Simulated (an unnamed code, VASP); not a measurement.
## One calculation of Be, two programs

```xyz
8
Lattice="1.1301 1.9577 0.0001 -3.3669 1.9440 -0.0056 0.0048 -1.3084 7.1859" Properties=species:S:1:pos:R:3 pbc="T T T"
Be    0.0076   -0.0050    4.5065
Be   -1.1107    1.9459    4.5037
Be   -1.1214    0.6475    2.6766
Be   -2.2398    2.5983    2.6741
Be   -0.0008    1.3058    0.8819
Be   -2.2495    1.2986    0.8792
Be    0.0173    1.2945    6.3011
Be   -2.2309    1.2877    6.2985
```

Change from the starting cell: cell x2, atoms moved at random (sigma 0.05 Å) and cell strained at random (1.5 %), then relaxed without symmetry.

Alike in both runs: functional PBE; k mesh 10 × 6 × 10; occupations gaussian, width 0.2 eV; no spin polarisation.

The unnamed code relaxed the structure, and its values are those at the end. VASP's run is a single point on that final structure, the one shown.

|  | VASP | unnamed code |
| --- | --- | --- |
| version | VASP 6.6.1 | unnamed code |
| potentials or method | VASP PAW PBE potentials, release 64 (Be), cutoff 520 eV | scalar-relativistic, plane waves, PAW |
| valence electrons in the cell | 16 | 16 |

```tsv
	VASP	unnamed code	unnamed code less VASP
gap on the k mesh at the Fermi level (eV)	none	none	-
pressure (GPa)	0.1	0.0	-0.15
```

A gap of «none» marks a metal or a gap that the smearing closes.

Time and hardware:

|  | unnamed code | VASP |
| --- | --- | --- |
| wall time | 5.2 min | not given |
| run on | 1 thread | 1 core |
| processor | Intel Xeon at 2.5 GHz (Skylake/Cascade Lake) | Intel Xeon 6975P-C (Granite Rapids) |
| launch command | `dft run input.yaml --threads 1 --pin off --max-ram 2560MiB --backend cpu --events-out ev --progress --plain --runs-dir out` | `mpirun -np 1 vasp_std > vasp.out` |

Each time is that of a single run on a host shared with other jobs, which can slow it. The unnamed code's time covers its whole relaxation, of 5 steps. The unnamed code was a development build. These times show the scale of the cost.
